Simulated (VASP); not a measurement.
Set up this calculation in VASP 6.6.1, as the native input.

```yaml
Task: single point
Functional: LDA
Potentials_or_basis: VASP PAW LDA potentials, release 64 (W_sv)
Cutoff: 520 eV
k_mesh: 22 × 22 × 22
Occupations: gaussian, width 0.15 eV
Spin: no spin polarisation
Dipole_correction: no
Further_INCAR_settings: ALGO = Fast; EDIFF = 1e-06; NBANDS = 13
```

The structure of W lies in POSCAR:

```
W
1.0
    0.0000000000      1.9693104656      2.1829806511
    1.9693104656      0.0000000000      2.1829806511
    1.9693104656      1.9693104656      0.0000000000
W
1
Direct
    0.0000000000      0.0000000000      0.0000000000
```

The input as run:

INCAR

```
PREC = Accurate
ENCUT = 520
EDIFF = 1E-6
ISMEAR = 0
SIGMA = 0.15
LREAL = False
LASPH = True
NELM = 60
ALGO = Fast
ISIF = 2
LWAVE = False
LCHARG = False
GGA = CA
NBANDS = 13
```

KPOINTS

```
regular mesh
0
Gamma
  22 22 22
```

Potentials or basis: VASP PAW LDA potentials, release 64 (W_sv).

The run is started by

```bash
$ cat potpaw_LDA.64/W_sv/POTCAR > POTCAR
$ mpirun -np 1 vasp_std > vasp.out
```

Results of the run:

* Pressure: -19.3 GPa
* Band gap on the k mesh: zero (bands 7 and 8 overlap by 4.01 eV)

Caveat: the stress differs along the axes, from -23 to -12 GPa; spin-orbit coupling is left out, which moves the levels of the heavy elements.

Wall time 110 s on 1 thread of Intel(R) Xeon(R) Platinum 8488C (Sapphire Rapids) (shared host), peak memory 0.27 GiB.
